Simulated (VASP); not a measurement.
A run of VASP 6.6.1 is set up as follows.

File INCAR:

```
PREC = Accurate ; ENCUT = 600
EDIFF = 1E-6 ; ISMEAR = 0
SIGMA = 0.1 ; LREAL = False
LASPH = True ; NELM = 60
ALGO = Fast ; ISIF = 3
LWAVE = False ; LCHARG = False
GGA = PE ; IBRION = 2
NSW = 100 ; EDIFFG = -0.01
```

File KPOINTS:

```
Automatic mesh
0
Gamma
  6 6 6
```

Contents of POSCAR:

```
Bi4Te
1.0
    5.8846458293      0.0000000000      0.0000000000
    0.0000000000      5.8846458293      0.0000000000
    0.0000000000      0.0000000000      5.8846458293
Bi Te
4 1
Direct
    0.3089567133      0.3089567133      0.3089567133
    0.6910432867      0.6910432867      0.3089567133
    0.3089567133      0.6910432867      0.6910432867
    0.6910432867      0.3089567133      0.6910432867
    0.0000000000      0.0000000000      0.0000000000
```

Potentials or basis: VASP PAW PBE potentials, release 64 (Bi_d, Te).

Launch:

```console
$ cat potpaw_PBE.64/Bi_d/POTCAR potpaw_PBE.64/Te/POTCAR > POTCAR
$ mpirun -np 1 vasp_std > vasp.out
```

Problem. What does it give for the relaxed volume?

Solution. 41.19 Å³/atom.

Problem. What does it give for the band gap on the k mesh?

Solution. Zero (bands 33 and 34 overlap by 1.01 eV).

Problem. What does it give for the space group after relaxing (to 0.1 Å)?

Solution. P-43m (No. 215).

Problem. Predict the relaxed cell.

Solution. a = 5.905 Å, b = 5.905 Å, c = 5.905 Å, α = 90.00°, β = 90.00°, γ = 90.00°.

Step by step:
| step | energy change (eV) | largest force (eV/Å) | pressure (GPa) | volume (Å³) |
| --- | --- | --- | --- | --- |
| 1 | 0.0000 | 0.0703 | 0.02 | 203.78 |
| 2 | -0.0009 | 0.0480 | 0.07 | 203.92 |
| 3 | -0.0017 | 0.0162 | 0.14 | 204.13 |
| 4 | -0.0013 | 0.0670 | 0.22 | 204.54 |
| 5 | -0.0019 | 0.0051 | 0.14 | 204.26 |
| 6 | -0.0025 | 0.0005 | 0.08 | 205.17 |
| 7 | -0.0026 | 0.0046 | -0.01 | 205.95 |

Caveat: spin-orbit coupling is left out, which moves the levels of the heavy elements.

The PBE cell relaxation behind this (5 atoms in its input) took 11 min of wall time on one MPI rank of Intel Xeon Platinum 8488C (Sapphire Rapids). The host was shared, so the time is rough.
